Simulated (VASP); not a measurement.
**MoS2: single point with PBEsol+D4**

System: MoS2, a slab with vacuum.

```
S Mo
1.0
     0.00000    5.41295    0.00000
    -4.68775   -2.70648    0.00000
     0.00000    0.00000   26.62319
S Mo
6 3
Direct
  0.16667 0.33333 0.59127
  0.83333 0.66667 0.59168
  0.50000 0.00000 0.59462
  0.16667 0.33333 0.71106
  0.83333 0.66667 0.71107
  0.50000 0.00000 0.71084
  0.50008 0.66561 0.65249
  0.16553 0.99992 0.65249
  0.83439 0.33447 0.65249
```

| Item | Value |
| --- | --- |
| Program | VASP 6.6.1 |
| Task | single point |
| Functional | PBEsol |
| Dispersion | D4 |
| Potentials or basis | VASP PAW PBE potentials, release 64 (S, Mo_sv) |
| Cutoff | 400 eV |
| k mesh | 12 × 12 × 1 |
| Occupations | gaussian, width 0.04 eV |
| Spin | no spin polarisation |
| Dipole correction | yes |
| Further INCAR settings | ALGO = Normal; EDIFF = 1e-06; NBANDS = 49; NELMDL = -8 |

* Largest force: 0.984 eV/Å
* Band gap on the k mesh: 1.87 eV
* Dispersion energy per atom: -0.171 eV

Forces in eV/Å, atoms in the order of the input:
```
S    0.000  0.000  0.984
S    0.000  0.000  0.848
S    0.000  0.000 -0.107
S    0.000  0.000 -0.025
S    0.000  0.000 -0.011
S    0.000  0.000  0.072
Mo   0.157  0.052 -0.587
Mo  -0.033 -0.162 -0.587
Mo  -0.124  0.110 -0.587
```

Levels at points of the mesh, in eV from the valence-band top:
| k point | band 35 | band 36 | band 37 | band 38 | band 39 | band 40 | band 41 | band 42 | band 43 | band 44 |
| --- | --- | --- | --- | --- | --- | --- | --- | --- | --- | --- |
| (0.00, 0.00, 0.00) | -1.37 | -1.37 | -0.19 | 0.00 | 0.00 | 1.89 | 1.89 | 2.86 | 2.86 | 2.99 |
| (0.50, 0.00, 0.00) | -1.04 | -0.84 | -0.82 | -0.77 | -0.67 | 1.87 | 1.88 | 2.47 | 2.54 | 2.62 |

Run time: 25 min on 1 thread of Intel Xeon 8259CL, with other jobs on the host, peak memory 0.81 GiB.

Caveat: the PAW data sets were made with another functional, which shifts forces and pressure a little.
